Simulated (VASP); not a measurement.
Runs of VASP 6.6.1 on KBr. The structure is that of space group P6/mmm (No. 191), or close to it. The cells are those of the table. The cell was generated, and may not be a known phase.

```csv
task,cell,cutoff (eV),smearing,gap on the mesh (eV),pressure (GPa),relaxed volume (Å³/atom)
relaxation of cell and atoms,"relaxed from a = 3.845, b = 3.845, c = 6.043 Å, angles 90.0, 90.0, 120.0°, 2 atoms",600,gaussian 0.1 eV,3.39,0.0,106.83
single point,"a = 3.845, b = 3.845, c = 6.043 Å, angles 90.0, 90.0, 120.0°, 2 atoms",520,gaussian 0.1 eV,(b),1.8,-
relaxation of cell and atoms,"relaxed from a = 7.746, b = 7.746, c = 6.038 Å, angles 90.0, 90.0, 120.0°, 2 atoms",600,gaussian 0.02 eV,4.04,0.0,222.50
single point,"a = 5.797, b = 5.797, c = 5.977 Å, angles 90.0, 90.0, 120.0°, 2 atoms",520,gaussian 0.1 eV,(a),(c),-
single point,"a = 7.746, b = 7.746, c = 6.038 Å, angles 90.0, 90.0, 120.0°, 2 atoms",520,gaussian 0.02 eV,3.79,0.0,-
```

Alike in all rows: level PBE; potentials or basis VASP PAW PBE potentials, release 64 (K_sv, Br); no spin polarisation; k mesh 6 × 6 × 4.

Task: Fill in the values left out.

Result: (a) 3.11; (b) 0.02; (c) 0.2.

Caveats: the volume moved by over 15 % at a fixed basis, so the end points are rough (at least some runs); the stress differs along the axes, from -5 to 5 GPa (at least some runs); the smearing spreads over this small gap (at least some runs); semilocal functionals underestimate gaps, and a narrow one can read as zero (at least some runs); the relaxation moved the vacuum too, so the length across it says nothing of the material (at least some runs).

A k mesh can miss the band edges, and the runs leave out spin-orbit coupling on Br.

Wall times with 2 atoms in the input: PBE single point (3 runs), 36 s to 2.1 min each; PBE cell relaxation (2 runs), 3.4 to 22 min each. They ran on one MPI rank of Intel Xeon Platinum 8375C (Ice Lake). Launch command: `mpirun -np 1 vasp_std > vasp.out`. Each time covers all that its run computed. The hosts were shared with other jobs, which can slow a run.
